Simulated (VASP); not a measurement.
# WS2 (P6_3/mmc) in VASP: a series of runs, part 2 of 2

VASP 6.6.1.

## Step 4: Single point, RPBE

This run uses another cell than the first one, of 18.61 Å³/atom.

INCAR

```
SYSTEM = WS2
ALGO = Normal
EDIFF = 1E-6
ENCUT = 520
GGA = RP
ISIF = 2
ISMEAR = -1
LASPH = .TRUE.
LCHARG = .FALSE.
LREAL = .FALSE.
LWAVE = .FALSE.
NBANDS = 35
NELM = 80
PREC = Accurate
SIGMA = 0.05
```

KPOINTS

```
k-points
0
G
  10 10 3
  0 0 0
```

POSCAR

```
WS2
1.0
    3.2010602164      0.0000000000      0.0000000000
   -1.6005301082      2.7721994664      0.0000000000
    0.0000000000      0.0000000000     12.5827838695
W S
2 4
Direct
    0.6666666667      0.3333333333      0.7500000000
    0.3333333333      0.6666666667      0.2500000000
    0.6666666667      0.3333333333      0.3750000000
    0.3333333333      0.6666666667      0.8750000000
    0.6666666667      0.3333333333      0.1250000000
    0.3333333333      0.6666666667      0.6250000000
```

Potentials or basis: VASP PAW PBE potentials, release 64 (W_sv, S).

On the command line:

```bash
> cat potpaw_PBE.64/W_sv/POTCAR potpaw_PBE.64/S/POTCAR > POTCAR
> mpirun -np 1 vasp_std > vasp.out
```

OUTCAR:

```text
SYSTEM = WS2
   EDIFF = 1E-6
   ENCUT = 520
   GGA = RP
   ISIF = 2
   ISMEAR = -1
   LASPH = .TRUE.
   LREAL = .FALSE.
   NELM = 80
   PREC = Accurate

 ion  position               nearest neighbor table
   1  0.667  0.333  0.750-   4 2.43   6 2.43   4 2.43   6 2.43   4 2.43   6 2.43
   2  0.333  0.667  0.250-   3 2.43   5 2.43   3 2.43   5 2.43   3 2.43   5 2.43
   3  0.667  0.333  0.375-   2 2.43   2 2.43   2 2.43
   4  0.333  0.667  0.875-   1 2.43   1 2.43   1 2.43
   5  0.667  0.333  0.125-   2 2.43   2 2.43   2 2.43
   6  0.333  0.667  0.625-   1 2.43   1 2.43   1 2.43

  LATTYP: Found a hexagonal cell.
 ALAT       =     3.2010602164
 C/A-ratio  =     3.9308176101

  Lattice vectors:

 A1 = (   3.2010602164,   0.0000000000,   0.0000000000)
 A2 = (  -1.6005301082,   2.7721994664,   0.0000000000)
 A3 = (   0.0000000000,   0.0000000000,  12.5827838695)

Analysis of symmetry for initial positions (statically):
=====================================================================
 Subroutine PRICEL returns:
 Original cell was already a primitive cell.
[... 183 lines left out ...]
 cond. band min:       8.1528940712   @ k =   0.2000   0.2000   0.0000
 fundamental gap:      1.2034331167
 Fermi energy:         7.4888925203

 k-point     1 :       0.0000    0.0000    0.0000
  band No.  band energies     occupation
      1     -67.7237      2.00000
      2     -67.7236      2.00000
      3     -31.9325      2.00000
      4     -31.9324      2.00000
      5     -31.8049      2.00000
      6     -31.8049      2.00000
[... 901 lines left out ...]
     34      10.9780      0.00000
     35      11.9246      0.00000

 [... further k-points ...]

------------------------ aborting loop because EDIFF is reached ----------------------------------------

  FORCE on cell =-STRESS in cart. coord.  units (eV):
  Direction    XX          YY          ZZ          XY          YZ          ZX
  --------------------------------------------------------------------------------------
  -------------------------------------------------------------------------------------
  Total        0.7942260      0.7942260      1.9134832      0.0000000     -0.0000000      0.0000000
  in kB       11.3961884     11.3961884     27.4561846      0.0000000     -0.0000000      0.0000000
  external PRESSURE =      16.7495204 kB  Pullay stress =       0.0000000 kB

 VOLUME and BASIS-vectors are now :
 -----------------------------------------------------------------------------
  energy-cutoff  :      520.00
  volume of cell :      111.66
      direct lattice vectors                 reciprocal lattice vectors
     3.201060216  0.000000000  0.000000000     0.312396498  0.180362202  0.000000000
    -1.600530108  2.772199466  0.000000000     0.000000000  0.360724404  0.000000000
     0.000000000  0.000000000 12.582783870     0.000000000  0.000000000  0.079473669

 POSITION                                       TOTAL-FORCE (eV/Angst)
 -----------------------------------------------------------------------------------
      1.60053      0.92407      9.43709        -0.000000     -0.000000     -0.000000
     -0.00000      1.84813      3.14570         0.000000      0.000000     -0.000000
      1.60053      0.92407      4.71854        -0.000000      0.000000     -0.138595
     -0.00000      1.84813     11.00994         0.000000      0.000000     -0.138595
      1.60053      0.92407      1.57285        -0.000000     -0.000000      0.138595
     -0.00000      1.84813      7.86424         0.000000     -0.000000      0.138595
 -----------------------------------------------------------------------------------
    total drift:                               -0.000000      0.000000     -0.000000

  FREE ENERGIE OF THE ION-ELECTRON SYSTEM (eV)
  ---------------------------------------------------
  free  energy   TOTEN  =       -44.7843847522 eV

  energy  without entropy=      -44.7843845272  energy(sigma->0) =      -44.78438464
```

stdout:

```text
POSCAR found type information on POSCAR W S
 POSCAR found :  2 types and       6 ions
 scaLAPACK will be used
 -----------------------------------------------------------------------------
|                                                                             |
|                                                                             |
|     You enforced a specific xc type in the INCAR file but a different       |
|     I HOPE YOU KNOW WHAT YOU ARE DOING!                                     |
|                                                                             |
 -----------------------------------------------------------------------------

 LDA part: xc-table for (Slater+PW92), standard interpolation
 POSCAR, INCAR and KPOINTS ok, starting setup
 FFT: planning ... GRIDC
 FFT: planning ... GRID_SOFT
 FFT: planning ... GRID
 WAVECAR not read
 entering main loop
```

Run time: 1.7 min. Hardware: 1 thread of Intel Xeon Platinum 8259CL at 2.50GHz (Skylake/Cascade Lake), shared host; peak memory 0.27 GiB.

Results:

```
Free energy            : -44.7844 eV
Pressure               : 1.7 GPa
Largest force          : 0.139 eV/Å
Band gap on the k mesh : 1.20 eV (least direct gap 2.04 eV)
```

Forces on the atoms (eV/Å):
```
W    0.000  0.000  0.000
W    0.000  0.000  0.000
S    0.000  0.000 -0.139
S    0.000  0.000 -0.139
S    0.000  0.000  0.139
S    0.000  0.000  0.139
```

Levels at points of the mesh, in eV from the valence-band top:
| k point | band 22 | band 23 | band 24 | band 25 | band 26 | band 27 | band 28 | band 29 | band 30 | band 31 |
| --- | --- | --- | --- | --- | --- | --- | --- | --- | --- | --- |
| (0.00, 0.00, 0.00) | -2.19 | -2.19 | -1.56 | -0.98 | 0.00 | 2.24 | 2.24 | 2.25 | 2.25 | 2.31 |
| (0.50, 0.00, 0.00) | -2.66 | -1.98 | -1.83 | -1.60 | -1.44 | 2.19 | 2.23 | 2.57 | 2.75 | 3.17 |

Caveat: the PAW data sets were made with another functional, which shifts forces and pressure a little; spin-orbit coupling is left out, which moves the levels of the heavy elements; this functional lacks dispersion, which binds layers or chains, so the pressure and a relaxed spacing across them are unreliable.

## Step 5: Overview

| level | cell | gap on the mesh (eV) | pressure (GPa) | largest force (eV/Å) |
| --- | --- | --- | --- | --- |
| RPBE | a = 3.180, b = 3.180, c = 12.500 Å, angles 90.0, 90.0, 120.0°, 6 atoms | 1.19 | 4.8 | 0.20 |
| PBE | a = 3.201, b = 3.201, c = 12.583 Å, angles 90.0, 90.0, 120.0°, 6 atoms | 1.15 | -0.9 | 0.21 |
| RPBE | a = 3.201, b = 3.201, c = 12.583 Å, angles 90.0, 90.0, 120.0°, 6 atoms | 1.20 | 1.7 | 0.14 |

Alike in all rows: task single point; potentials or basis VASP PAW PBE potentials, release 64 (W_sv, S); no spin polarisation; k mesh 10 × 10 × 3; cutoff (eV) 520; smearing fermi-dirac 0.05 eV.

Caveats: spin-orbit coupling is left out, which moves the levels of the heavy elements; this functional lacks dispersion, which binds layers or chains, so the pressure and a relaxed spacing across them are unreliable; the PAW data sets were made with another functional, which shifts forces and pressure a little (at least some runs); the cell stands under pressure (at least some runs).

Total energies depend on the potentials used, so only differences within one code and one set of settings carry meaning.
